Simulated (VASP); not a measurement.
# Si16C17 (a cell with a defect): single point with PBE

The system is Si16C17 (a cell with a defect).

```
Si C
1.0
     4.37973    4.37973    4.37973
    -4.37973    4.37973   -4.37973
    -4.37973   -4.37973    4.37973
Si C
16 17
Direct
  0.24613 0.99818 0.00451
  0.24792 0.74716 0.25261
  0.49511 0.74390 0.00289
  0.23621 0.47750 0.48760
  0.50184 0.50058 0.25127
  0.75800 0.51644 0.00305
  0.25580 0.25086 0.74893
  0.50015 0.25516 0.50006
  0.74705 0.25049 0.24467
  0.00944 0.25371 0.99504
  0.42053 0.91479 0.69681
  0.75556 0.00788 0.50911
  0.99754 0.99886 0.24879
  0.74485 0.75829 0.75059
  0.98603 0.74480 0.49464
  0.00075 0.50253 0.74949
  0.49897 0.24911 0.24763
  0.50215 0.00828 0.50157
  0.74682 0.99988 0.24608
  0.47552 0.70899 0.73893
  0.74490 0.75233 0.49953
  0.00215 0.75611 0.25516
  0.50359 0.49820 0.00216
  0.75093 0.50614 0.74856
  0.99502 0.49787 0.49522
  0.25738 0.50073 0.25348
  0.78519 0.28994 0.01839
  0.01343 0.25949 0.74844
  0.24606 0.23888 0.49425
  0.99989 0.00207 0.00321
  0.23323 0.99240 0.74870
  0.24901 0.75032 0.00450
  0.68765 0.09561 0.81215
```

| Property | Result |
| --- | --- |
| Program | VASP 6.6.1 |
| Task | single point |
| Functional | PBE |
| Potentials or basis | VASP PAW PBE potentials, release 64 (Si, C) |
| Cutoff | 520 eV |
| k mesh | 2 × 2 × 2, shifted |
| Occupations | gaussian, width 0.02 eV |
| Spin | no spin polarisation |

* Pressure: 5.7 GPa
* Largest force: 0.457 eV/Å
* Band gap on the k mesh: 1.17 eV

Forces in eV/Å, atoms in the order of the input:
```
Si   0.031  0.021 -0.002
Si   0.062  0.028 -0.078
Si   0.015  0.038 -0.048
Si  -0.007  0.030  0.000
Si  -0.005  0.014  0.004
Si  -0.019 -0.003 -0.001
Si  -0.002 -0.018 -0.021
Si   0.020 -0.061  0.003
Si  -0.070 -0.006  0.038
Si   0.008  0.033  0.048
Si   0.086  0.145 -0.172
Si  -0.027 -0.053 -0.028
Si  -0.011  0.003  0.002
Si   0.028 -0.019  0.028
Si  -0.010  0.017  0.002
Si   0.014 -0.006 -0.005
C   -0.004 -0.003 -0.002
C    0.164 -0.134 -0.189
C   -0.021 -0.006  0.002
C    0.005  0.071 -0.044
C   -0.002  0.005  0.018
C    0.015 -0.004 -0.017
C   -0.003  0.008 -0.027
C    0.027 -0.045  0.016
C   -0.017  0.015  0.021
C    0.013  0.023 -0.007
C   -0.163  0.048  0.160
C   -0.008 -0.027 -0.017
C   -0.014 -0.009 -0.020
C    0.021  0.005  0.024
C    0.005  0.025 -0.004
C    0.066  0.020 -0.062
C   -0.197 -0.155  0.382
```

Stress tensor (GPa, compression positive):
```
 3.72 -3.35  0.87
-3.35  9.32  3.55
 0.87  3.55  3.97
```

Levels at points of the mesh, in eV from the valence-band top:
| k point | band 62 | band 63 | band 64 | band 65 | band 66 | band 67 | band 68 | band 69 | band 70 | band 71 |
| --- | --- | --- | --- | --- | --- | --- | --- | --- | --- | --- |
| (0.25, 0.25, 0.25) | -1.46 | -1.44 | -1.42 | -0.95 | -0.25 | 1.23 | 1.92 | 2.66 | 2.72 | 2.78 |

Run time: 4.2 min on 1 thread of Intel(R) Xeon(R) Platinum 8488C (Sapphire Rapids), on a shared host, peak memory 0.42 GiB.
